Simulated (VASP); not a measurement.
# MgZn4O (Amm2) in VASP: single point with PBE

Aim: the single point of MgZn4O with PBE.

Everything below comes from runs of VASP 6.6.1. Logs are shortened: lines on timing, memory, paths and dates and some standing lists are left out, and cuts for length are marked.

## Step 1: The cell of the first run

It takes space group Amm2 (No. 38, orthorhombic). The conventional cell has a = 4.188 Å, b = 9.266 Å, c = 5.366 Å, α = 90.00°, β = 90.00°, γ = 90.00°. Within 2.5 Å of Mg (site symmetry mm2) lie 1 O at 1.89 Å. Within 3.5 Å of Zn (site symmetry m) lie 6 Zn at 2.60 to 2.83 Å and 2 Mg at 2.98 Å and 2 O at 3.48 Å. Within 2.7 Å of Zn (site symmetry m) lie 1 O at 1.91 Å and 4 Zn at 2.60 to 2.64 Å. O (site symmetry mm2) has 1 Mg at 1.89 Å and 2 Zn at 1.91 Å within 2.5 Å.

The cell was generated, and may not be a known phase.

## Step 2: Single point, PBE

File INCAR:

```
SYSTEM = MgZn4O
  PREC = Accurate
  ENCUT = 840
  EDIFF = 1E-6
  ISMEAR = 0
  SIGMA = 0.2
  LREAL = .False.
  LASPH = .True.
  NELM = 120
  ALGO = Normal
  ISIF = 2
  LWAVE = .False.
  LCHARG = .True.
  GGA = PE
  LELF = .True.
  LVHAR = .True.
  NBANDS = 41
  GGA_COMPAT = .False.
```

File KPOINTS:

```
Automatic mesh
0
Gamma
  4 4 4
  0 0 0
```

File POSCAR:

```
MgZn4O
1.0
    4.1879982301      0.0000000000      0.0000000000
    0.0000000000      4.6330168515      2.6829325225
    0.0000000000     -4.6330168515      2.6829325225
Mg Zn O
1 4 1
Direct
    0.0000000000      0.8870538853      0.8870538853
    0.5000000000      0.4961768174      0.8987666910
    0.5000000000      0.8987666910      0.4961768174
    0.0000000000      0.5934687148      0.2353880797
    0.0000000000      0.2353880797      0.5934687148
    0.0000000000      0.2386141317      0.2386141317
```

Potentials or basis: VASP PAW PBE potentials, release 64 (Mg_sv, Zn, O).

Command:

```sh
cat potpaw_PBE.64/Mg_sv/POTCAR potpaw_PBE.64/Zn/POTCAR potpaw_PBE.64/O/POTCAR > POTCAR
mpirun -np 1 vasp_std > vasp.out
```

OUTCAR:

```text
SYSTEM = MgZn4O
   PREC = Accurate
   ENCUT = 840
   EDIFF = 1E-6
   ISMEAR = 0
   LREAL = .False.
   LASPH = .True.
   NELM = 120
   ISIF = 2
   GGA = PE

 ion  position               nearest neighbor table
   1  0.000  0.887  0.887-   6 1.89
   2  0.500  0.496  0.899-   5 2.60   5 2.60   4 2.64   4 2.64   3 2.83   3 2.83
   3  0.500  0.899  0.496-   4 2.60   4 2.60   5 2.64   5 2.64   2 2.83   2 2.83
   4  0.000  0.593  0.235-   6 1.91   3 2.60   3 2.60   2 2.64   2 2.64   5 2.99   5 2.99
   5  0.000  0.235  0.593-   6 1.91   2 2.60   2 2.60   3 2.64   3 2.64   4 2.99   4 2.99
   6  0.000  0.239  0.239-   1 1.89   4 1.91   5 1.91

  LATTYP: Found a base centered orthorhombic cell.
 ALAT       =     5.3658650450
 B/A-ratio  =     1.7268480711
 C/A-ratio  =     0.7804889230

  Lattice vectors:

 A1 = (   0.0000000000,   4.6330168515,   2.6829325225)
 A2 = (   0.0000000000,  -4.6330168515,   2.6829325225)
 A3 = (   4.1879982301,   0.0000000000,   0.0000000000)

Analysis of symmetry for initial positions (statically):
=====================================================================
 Subroutine PRICEL returns:
 Original cell was already a primitive cell.

 Routine SETGRP: Setting up the symmetry group for a
 base centered orthorhombic supercell.

 Subroutine GETGRP returns: Found  4 space group operations
 (whereof  4 operations were pure point group operations)
 out of a pool of  8 trial point group operations.

The static configuration has the point symmetry C_2v.

Analysis of symmetry for dynamics (positions and initial velocities):
=====================================================================
 Subroutine PRICEL returns:
 Original cell was already a primitive cell.

 Routine SETGRP: Setting up the symmetry group for a
 base centered orthorhombic supercell.

 Subroutine GETGRP returns: Found  4 space group operations
 (whereof  4 operations were pure point group operations)
 out of a pool of  8 trial point group operations.

The dynamic configuration has the point symmetry C_2v.

 Subroutine INISYM returns: Found  4 space group operations
 (whereof  4 operations are pure point group operations),
 and found     1 'primitive' translations

----------------------------------------------------------------------------------------

                                     Primitive cell

  volume of cell :     104.1142

  direct lattice vectors                    reciprocal lattice vectors
     4.187998230  0.000000000  0.000000000     0.238777560  0.000000000  0.000000000
     0.000000000  4.633016851  2.682932522     0.000000000  0.107921041  0.186363241
     0.000000000 -4.633016851  2.682932522     0.000000000 -0.107921041  0.186363241

  length of vectors
     4.187998230  5.353781100  5.353781100     0.238777560  0.215356004  0.215356004

  position of ions in fractional coordinates (direct lattice)
     0.000000000  0.887053885  0.887053885
     0.500000000  0.496176817  0.898766691
     0.500000000  0.898766691  0.496176817
     0.000000000  0.593468715  0.235388080
     0.000000000  0.235388080  0.593468715
     0.000000000  0.238614132  0.238614132

  ion indices of the primitive-cell ions
   primitive index   ion index
                 1           1
                 2           2
                 3           3
                 4           4
                 5           5
                 6           6

----------------------------------------------------------------------------------------

 KPOINTS: Automatic mesh

Automatic generation of k-mesh.
 Grid dimensions read from file:
 generate k-points for:    4    4    4

 Generating k-lattice:

  Cartesian coordinates                     Fractional coordinates (reciprocal lattice)
     0.059694390  0.000000000  0.000000000     0.250000000  0.000000000  0.000000000
     0.000000000  0.026980260  0.046590810     0.000000000  0.250000000  0.000000000
     0.000000000 -0.026980260  0.046590810     0.000000000  0.000000000  0.250000000

  Length of vectors
     0.059694390  0.053839001  0.053839001

  Shift w.r.t. Gamma in fractional coordinates (k-lattice)
     0.000000000  0.000000000  0.000000000

 Subroutine IBZKPT returns following result:
 ===========================================

 Found     21 irreducible k-points:

 Following reciprocal coordinates:
            Coordinates               Weight
  0.000000  0.000000  0.000000      1.000000
  0.250000  0.000000  0.000000      2.000000
  0.500000  0.000000  0.000000      1.000000
  0.000000  0.250000 -0.000000      4.000000
  0.250000  0.250000 -0.000000      8.000000
  0.500000  0.250000 -0.000000      4.000000
[... 13 lines left out ...]
  0.250000  0.500000  0.500000      2.000000
  0.500000  0.500000  0.500000      1.000000
   k-points           NKPTS =     21   k-points in BZ     NKDIM =     21   number of bands    NBANDS=     41
   number of dos      NEDOS =    301   number of ions     NIONS =      6
   total plane-waves  NPLWV = 116640
   dimension x,y,z NGX =    40 NGY =   54 NGZ =   54
   dimension x,y,z NGXF=    80 NGYF=  108 NGZF=  108
   ions per type =               1   4   1
   NGX,Y,Z   is equivalent  to a cutoff of  15.88, 16.77, 16.77 a.u.
   NGXF,Y,Z  is equivalent  to a cutoff of  31.76, 33.54, 33.54 a.u.
 SYSTEM =  MgZn4O
   PREC   = accura    normal or accurate (medium, high low for compatibility)
   ISTART =      0    job   : 0-new  1-cont  2-samecut
   ICHARG =      2    charge: 1-file 2-atom 10-const
   ISPIN  =      1    spin polarized calculation?
   LNONCOLLINEAR =      F non collinear calculations
   LSORBIT =      F    spin-orbit coupling
   LASPH  =      T    aspherical Exc in radial PAW
   ENCUT  =  840.0 eV  61.74 Ry    7.86 a.u.   9.90 12.65 12.65*2*pi/ulx,y,z
   NELM   =    120;   NELMIN=  2; NELMDL= -5     # of ELM steps
   EDIFF  = 0.1E-05   stopping-criterion for ELM
   LREAL  =      F    real-space projection
   EDIFFG = 0.1E-04   stopping-criterion for IOM
   NSW    =      0    number of steps for IOM
   IBRION =     -1    ionic relax: 0-MD 1-quasi-New 2-CG
   NFREE  =      0    steps in history (QN), initial steepest desc. (CG)
   ISIF   =      2    stress and relaxation
   ISYM   =      2    0-nonsym 1-usesym 2-fastsym
   POTIM  = 0.5000    time-step for ionic-motion
   TEBEG  =    0.0;   TEEND  =   0.0 temperature during run
   PSTRESS=    0.0 pullay stress
   NELECT =      64.0000    total number of electrons
   NUPDOWN=      -1.0000    fix difference up-down
   EMIN   =  10.00;   EMAX   =-10.00  energy-range for DOS
   EFERMI =   0.00;   METHOD = LEGACY
   ISMEAR =     0;   SIGMA  =   0.20  broadening in eV -4-tet -1-fermi 0-gaus
   EFERMI_NEDOS =   21; number of points for ismear=-14 and -15
   IALGO  =     38    algorithm
   IMIX   =      4    mixing-type and parameters
     AMIX     =   0.40;   BMIX     =  1.00
     AMIX_MAG =   1.60;   BMIX_MAG =  1.00
  volume/ion in A,a.u.               =      17.35       117.10
  Fermi-wavevector in a.u.,A,eV,Ry     =   1.391975  2.630451 26.362574  1.937595
  Thomas-Fermi vector in A             =   2.515762
   LORBIT       =      0    0 simple, 1 ext, 2 COOP (PROOUT), +10 PAW based schemes
   GGA     = PE    functional components
   LHFCALC =     F    Hartree Fock is set to
   AEXX    =    0.0000 exact exchange contribution
   IVDW    =     0    specifies the selected vdW correction
   LEPSILON=     F    determine dielectric tensor
   LRPA    =     F    only Hartree local field effects (RPA)
 non-spin polarized calculation
 Gauss-broadening in eV      SIGMA  =   0.20
  energy-cutoff  :      840.00
  volume of cell :      104.11
 maximum number of plane-waves:      5828
 NGX is ok and might be reduce to    40

 number of electron      64.0000008 magnetization

 Free energy of the ion-electron system (eV)
  ---------------------------------------------------
  ext. energy  EPLUGINS =         0.00000000
  ---------------------------------------------------
  free energy    TOTEN  =       -13.34075414 eV

  energy without entropy =      -13.30168059  energy(sigma->0) =      -13.32121737

 E-fermi :   1.8165     XC(G=0):  -9.9882

 val. band max:        1.8122078380   @ k =   0.2500   0.5000  -0.0000
 cond. band min:       1.8998889271   @ k =   0.5000   0.5000   0.2500
 fundamental gap:      0.0876810892
 Fermi energy:         1.8164609184

 k-point     1 :       0.0000    0.0000    0.0000
  band No.  band energies     occupation
      1     -73.8805      2.00000
      2     -40.6737      2.00000
      3     -40.6679      2.00000
      4     -40.5830      2.00000
      5     -16.3530      2.00000
      6      -6.5691      2.00000
[... 33 lines left out ...]
     40       8.8518      0.00000
     41       9.0447      0.00000

 k-point     2 :       0.2500    0.0000    0.0000
  band No.  band energies     occupation
      1     -73.8806      2.00000
      2     -40.6740      2.00000
      3     -40.6679      2.00000
      4     -40.5831      2.00000
      5     -16.3420      2.00000
      6      -6.1517      2.00000
[... 33 lines left out ...]
     40       8.5965      0.00000
     41       8.6603      0.00000

 k-point     3 :       0.5000    0.0000    0.0000
  band No.  band energies     occupation
      1     -73.8808      2.00000
      2     -40.6743      2.00000
      3     -40.6679      2.00000
      4     -40.5831      2.00000
      5     -16.3310      2.00000
      6      -6.0241      2.00000
[... 33 lines left out ...]
     40       7.7726      0.00000
     41       9.8040      0.00000

 k-point     4 :       0.0000    0.2500   -0.0000
  band No.  band energies     occupation
      1     -73.8807      2.00000
      2     -40.6737      2.00000
      3     -40.6679      2.00000
      4     -40.5831      2.00000
      5     -16.3422      2.00000
      6      -6.3867      2.00000
[... 693 lines left out ...]
     40       8.4311      0.00000
     41       9.0459      0.00000

 k-point    20 :       0.2500    0.5000    0.5000
  band No.  band energies     occupation
      1     -73.8806      2.00000
      2     -40.6740      2.00000
      3     -40.6679      2.00000
      4     -40.5831      2.00000
      5     -16.3163      2.00000
      6      -6.2216      2.00000
[... 33 lines left out ...]
     40       9.6774      0.00000
     41       9.8597      0.00000

 k-point    21 :       0.5000    0.5000    0.5000
  band No.  band energies     occupation
      1     -73.8806      2.00000
      2     -40.6742      2.00000
      3     -40.6679      2.00000
      4     -40.5830      2.00000
      5     -16.3070      2.00000
      6      -6.0304      2.00000
[... 33 lines left out ...]
     40       9.5719      0.00000
     41      10.2507      0.00000

------------------------ aborting loop because EDIFF is reached ----------------------------------------

  FORCE on cell =-STRESS in cart. coord.  units (eV):
  Direction    XX          YY          ZZ          XY          YZ          ZX
  --------------------------------------------------------------------------------------
  -------------------------------------------------------------------------------------
  Total       -0.1466757      0.2553425      0.0274131      0.0000000      0.0000000      0.0000000
  in kB       -2.2571401      3.9293753      0.4218508      0.0000000      0.0000000      0.0000000
  external PRESSURE =       0.6980287 kB  Pullay stress =       0.0000000 kB

 VOLUME and BASIS-vectors are now :
 -----------------------------------------------------------------------------
  energy-cutoff  :      840.00
  volume of cell :      104.11
      direct lattice vectors                 reciprocal lattice vectors
     4.187998230  0.000000000  0.000000000     0.238777560  0.000000000  0.000000000
     0.000000000  4.633016851  2.682932522     0.000000000  0.107921041  0.186363241
     0.000000000 -4.633016851  2.682932522     0.000000000 -0.107921041  0.186363241

 POSITION                                       TOTAL-FORCE (eV/Angst)
 -----------------------------------------------------------------------------------
      0.00000      0.00000      4.75981         0.000000      0.000000     -0.038923
      2.09400     -1.86521      3.74254         0.000000     -0.003275      0.007691
      2.09400      1.86521      3.74254         0.000000      0.003275      0.007691
      0.00000      1.65899      2.22377         0.000000      0.063322      0.035891
      0.00000     -1.65899      2.22377         0.000000     -0.063322      0.035891
      0.00000      0.00000      1.28037         0.000000      0.000000     -0.048239
 -----------------------------------------------------------------------------------
    total drift:                               -0.000000      0.000002     -0.000337

  FREE ENERGIE OF THE ION-ELECTRON SYSTEM (eV)
  ---------------------------------------------------
  free  energy   TOTEN  =       -13.3407541441 eV

  energy  without entropy=      -13.3016805941  energy(sigma->0) =      -13.32121737
```

Wall time 2.4 min (1 thread of Intel Xeon 6975P-C (Granite Rapids), shared host); peak memory 0.42 GiB.

Results:

* Free energy: -13.3408 eV
* Pressure: 0.1 GPa
* Largest force: 0.073 eV/Å
* Band gap on the k mesh: zero (bands 32 and 33 overlap by 2.33 eV)

Forces in eV/Å, atoms in the order of the input:
```
Mg   0.000  0.000 -0.039
Zn   0.000 -0.003  0.008
Zn   0.000  0.003  0.008
Zn   0.000  0.063  0.036
Zn   0.000 -0.063  0.036
O    0.000  0.000 -0.048
```

Caveat: the k points lie up to 0.38 Å⁻¹ apart, too coarse for converged energies and pressures of a metal.

The gap in the log of VASP goes by the Fermi energy; the results here count the filled bands.